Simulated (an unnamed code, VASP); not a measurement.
# C: VASP beside the unnamed code

The input INCAR:

```
ALGO = Normal
EDIFF = 1E-7
ENCUT = 520
GGA = RE
ISIF = 2
ISMEAR = -1
LASPH = T
LCHARG = F
LREAL = F
LWAVE = F
NBANDS = 36
NELM = 100
PREC = Accurate
SIGMA = 0.05
```

The input KPOINTS:

```
k-points
0
Gamma
  12 12 3
```

POSCAR

```
C
1.0
    2.5715654994      0.0000000000      0.0000000000
   -1.2857827497      2.2270410500      0.0000000000
    0.0000000000      0.0000000000     12.5980301500
C
12
Direct
    0.6666666667      0.3333333333      0.3541700000
    0.3333333333      0.6666666667      0.8541700000
    0.6666666667      0.3333333333      0.1458300000
    0.3333333333      0.6666666667      0.6458300000
    0.6666666667      0.3333333333      0.4791700000
    0.3333333333      0.6666666667      0.9791700000
    0.6666666667      0.3333333333      0.0208300000
    0.3333333333      0.6666666667      0.5208300000
    0.0000000000      0.0000000000      0.8125000000
    0.0000000000      0.0000000000      0.3125000000
    0.0000000000      0.0000000000      0.6875000000
    0.0000000000      0.0000000000      0.1875000000
```

input.yaml

```yaml
crystal:
  lattice:
    - [2.5715654994, 0.0, 0.0]
    - [-1.2857827497, 2.22704105, 0.0]
    - [0.0, 0.0, 12.59803015]
  atoms:
    - { symbol: C, position: [0.6666666667, 0.3333333333, 0.35417] }
    - { symbol: C, position: [0.3333333333, 0.6666666667, 0.85417] }
    - { symbol: C, position: [0.6666666667, 0.3333333333, 0.14583] }
    - { symbol: C, position: [0.3333333333, 0.6666666667, 0.64583] }
    - { symbol: C, position: [0.6666666667, 0.3333333333, 0.47917] }
    - { symbol: C, position: [0.3333333333, 0.6666666667, 0.97917] }
    - { symbol: C, position: [0.6666666667, 0.3333333333, 0.02083] }
    - { symbol: C, position: [0.3333333333, 0.6666666667, 0.52083] }
    - { symbol: C, position: [0.0, 0.0, 0.8125] }
    - { symbol: C, position: [0.0, 0.0, 0.3125] }
    - { symbol: C, position: [0.0, 0.0, 0.6875] }
    - { symbol: C, position: [0.0, 0.0, 0.1875] }
hamiltonian:
  xc: revpbe
  pseudopotentials: { kind: paw }
kpoints:
  mp_grid: { grid: [12, 12, 3] }
scf:
  occupations: { method: fermi_dirac, width: 0.05 }
output:
  forces: true
  stress: true
  eigenvalues: true
```

Alike in both runs: task single point; functional revPBE; k mesh 12 × 12 × 3; occupations fermi-dirac, width 0.05 eV; no spin polarisation.

|  | VASP | unnamed code |
| --- | --- | --- |
| version | VASP 6.6.1 | unnamed code |
| potentials or method | VASP PAW PBE potentials, release 64 (C) | unnamed-code PAW |
| plane-wave cutoff (eV) | 520 | 420 |
| valence electrons in the cell | 48 | 48 |

```csv
,VASP,unnamed code,unnamed code less VASP
gap on the k mesh at the Fermi level (eV),4.22,4.24,+0.013
least direct gap on the mesh (eV),5.17,5.18,+0.012
pressure (GPa),-16.3,-16.7,-0.37
"traceless stress, the component that is largest in VASP (GPa)",4.65,4.65,+0.001
rms of the force components (eV/Å),0.136,0.135,-0.0002
```

VASP's potentials were made for PBE, not for revPBE. Atom by atom the forces differ by 0.000 eV/Å (rms over components). With one functional, cell and mesh, what is left measures potentials, basis and numerics.

Noted on the unnamed code's run: odd divisions of the mesh miss points on the zone boundary, where band edges often lie, so the gap on the mesh can be too wide.

Time and hardware:

|  | VASP | unnamed code |
| --- | --- | --- |
| wall time | not given | 2.7 s |
| run on | 1 core | 2 threads |
| processor | AMD EPYC 7R13 (Zen 3) | Arm Neoverse V1 |
| launch command | `mpirun -np 1 vasp_std > vasp.out` | `dft run input.yaml --threads 2 --pin off --max-ram 5120MiB --backend cpu --events-out ev --progress --plain --runs-dir out` |

Each run was timed once on a host shared with other jobs, which can slow it. A time includes anything else that the run computed. The unnamed code was a development build. These times show the scale of the cost.
